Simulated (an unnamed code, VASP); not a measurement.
# One calculation of Be3PdCl3, two programs

File INCAR:

```
PREC     = Accurate       # precision mode
ENCUT    = 600            # plane-wave cutoff, eV
EDIFF    = 1E-6           # SCF threshold, eV
ISMEAR   = 0              # smearing method
SIGMA    = 0.1            # smearing width, eV
LREAL    = False          # projectors in reciprocal space
LASPH    = True           # aspherical terms in the spheres
NELM     = 120            # most SCF steps
ALGO     = Normal         # electronic algorithm
ISIF     = 2              # what is computed and relaxed
LWAVE    = False          # write WAVECAR
LCHARG   = True           # write CHGCAR
GGA      = PE             # functional
LELF     = True           # ELF
LVHAR    = True         
NBANDS   = 28             # bands
GGA_COMPAT= False
```

Contents of KPOINTS:

```
Automatic mesh
0
Gamma
  8 8 8
```

Contents of POSCAR:

```
Be3PdCl3
1.0
    4.7551760459      0.0000000000      0.0000000000
    0.0000000000      4.7551760459      0.0000000000
    0.0000000000      0.0000000000      4.7551760459
Be Pd Cl
3 1 3
Direct
    0.5000000000      0.0000000000      0.0000000000
    0.0000000000      0.5000000000      0.0000000000
    0.0000000000      0.0000000000      0.5000000000
    0.0000000000      0.0000000000      0.0000000000
    0.0000000000      0.5000000000      0.5000000000
    0.5000000000      0.0000000000      0.5000000000
    0.5000000000      0.5000000000      0.0000000000
```

Input for the unnamed code:

```yaml
crystal:
  lattice:
    - [4.7551760459, 0.0, 0.0]
    - [0.0, 4.7551760459, 0.0]
    - [0.0, 0.0, 4.7551760459]
  atoms:
    - { symbol: Be, position: [0.5, 0.0, 0.0] }
    - { symbol: Be, position: [0.0, 0.5, 0.0] }
    - { symbol: Be, position: [0.0, 0.0, 0.5] }
    - { symbol: Pd, position: [0.0, 0.0, 0.0] }
    - { symbol: Cl, position: [0.0, 0.5, 0.5] }
    - { symbol: Cl, position: [0.5, 0.0, 0.5] }
    - { symbol: Cl, position: [0.5, 0.5, 0.0] }
kpoints:
  mp_grid: { grid: [8, 8, 8] }
hamiltonian:
  xc: pbe
  pseudopotentials: { kind: nc }
scf:
  occupations: { method: gaussian, width: 0.1 }
output:
  forces: true
  eigenvalues: true
  stress: true
```

Alike in both runs: task single point; functional PBE; k mesh 8 × 8 × 8; occupations gaussian, width 0.1 eV; no spin polarisation.

|  | VASP | unnamed code |
| --- | --- | --- |
| version | VASP 6.6.1 | unnamed code |
| potentials or method | VASP PAW PBE potentials, release 64 (Be, Pd, Cl) | scalar-relativistic, plane waves, PAW |
| plane-wave cutoff (eV) | 600 | 420 |
| valence electrons in the cell | 37 | 51 |

|  | VASP | unnamed code | unnamed code less VASP |
| --- | --- | --- | --- |
| gap on the k mesh at the Fermi level (eV) | none | none | - |
| pressure (GPa) | 0.0 | 0.0 | -0.01 |

A gap of «none» marks a metal or a gap that the smearing closes. VASP's potentials hold 37 valence electrons a cell and the unnamed code's 51, so a difference there can come from the potentials and not from the codes.

How long it took:

|  | unnamed code | VASP |
| --- | --- | --- |
| wall time | 45 s | not given |
| run on | 1 thread | 1 core |
| processor | Intel Xeon Platinum 8488C (Sapphire Rapids) | Intel Xeon 6975P-C (Granite Rapids) |
| launch command | `dft run input.yaml --threads 1 --pin off --max-ram 2560MiB --backend cpu --events-out ev --progress --plain --runs-dir out` | `mpirun -np 1 vasp_std > vasp.out` |

Each time is that of a single run on a shared host, so it is rough. A run may also have computed things that aren't shown. The unnamed code was a development build.
